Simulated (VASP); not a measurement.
A run of VASP 6.6.1:

The input INCAR:

```
  ALGO = Normal
  EDIFF = 1E-6
  ENCUT = 520
  GGA = PS
  ISIF = 2
  ISMEAR = -1
  LASPH = True
  LCHARG = False
  LREAL = False
  LWAVE = False
  NBANDS = 20
  NELM = 60
  PREC = Accurate
  SIGMA = 0.05
```

The input KPOINTS:

```
k-points
0
Gamma
  9 9 9
```

Contents of POSCAR:

```
LuH2
1.0
    0.0000000000      2.5165000000      2.5165000000
    2.5165000000      0.0000000000      2.5165000000
    2.5165000000      2.5165000000      0.0000000000
Lu H
1 2
Direct
   -0.0095860000     -0.0058400000      0.0158420000
    0.7538000000      0.7340790000      0.7701110000
    0.2336150000      0.2646430000      0.2484990000
```

Potentials or basis: VASP PAW PBE potentials, release 64 (Lu, H).

Command:

```bash
$ cat potpaw_PBE.64/Lu/POTCAR potpaw_PBE.64/H/POTCAR > POTCAR
$ mpirun -np 1 vasp_std > vasp.out
```

Hardware: 1 thread of Intel Xeon 8259CL (shared host).

Problem. Estimate the wall time of this run.

Solution. Run time: 9.8 min on 1 thread of Intel Xeon 8259CL, on a shared host, peak memory 0.37 GiB. Counts: scf iterations 12, k points 365.
